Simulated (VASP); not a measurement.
Here is a VASP 6.6.1 calculation.

Contents of INCAR:

```
SYSTEM = WSe2
ALGO     = Normal         ! electronic algorithm
EDIFF    = 1E-6           ! SCF threshold, eV
ENCUT    = 500            ! plane-wave cutoff, eV
GGA      = PE             ! functional
GGA_COMPAT= .FALSE.      
ISIF     = 2              ! what is computed and relaxed
ISMEAR   = -1             ! smearing method
LASPH    = .TRUE.         ! aspherical terms in the spheres
LCHARG   = .FALSE.        ! write CHGCAR
LREAL    = .FALSE.        ! projectors in reciprocal space
LWAVE    = .FALSE.        ! write WAVECAR
NBANDS   = 35             ! bands
NELM     = 120            ! most SCF steps
PREC     = Accurate       ! precision mode
SIGMA    = 0.01           ! smearing width, eV
```

File KPOINTS:

```
k-points
0
G
  3 3 1
  0 0 0
```

Contents of POSCAR:

```
WSe2
1.0
    3.2499273810      0.0000000287      0.0000000000
   -1.6249637154      2.8145196581      0.0000000000
    0.0000000000      0.0000000000     12.8261208300
W Se
2 4
Direct
    0.6659679265      0.3340320735      0.7500000000
    0.3340320735      0.6659679265      0.2500000000
    0.3338371764      0.6659531388      0.8825710130
    0.6659531388      0.3338371764      0.3825710130
    0.3340468612      0.6661628236      0.6174289870
    0.6661628236      0.3340468612      0.1174289870
```

Potentials or basis: VASP PAW PBE potentials, release 64 (W_sv, Se).

Launch:

```console
$ cat potpaw_PBE.64/W_sv/POTCAR potpaw_PBE.64/Se/POTCAR > POTCAR
$ mpirun -np 1 vasp_std > vasp.out
```

Predict the pressure.

5.9 GPa.

Predict the largest force.

0.406 eV/Å.

Stress tensor (GPa, compression positive):
```
 7.29 -0.13  0.01
-0.13  7.15  0.02
 0.01  0.02  3.16
```

Caveat: the k points lie up to 0.74 Å⁻¹ apart.

The PBE single point behind this (6 atoms in its input) took 18 s of wall time on one MPI rank of Intel Xeon 8481C. The host was shared, so the time is rough.
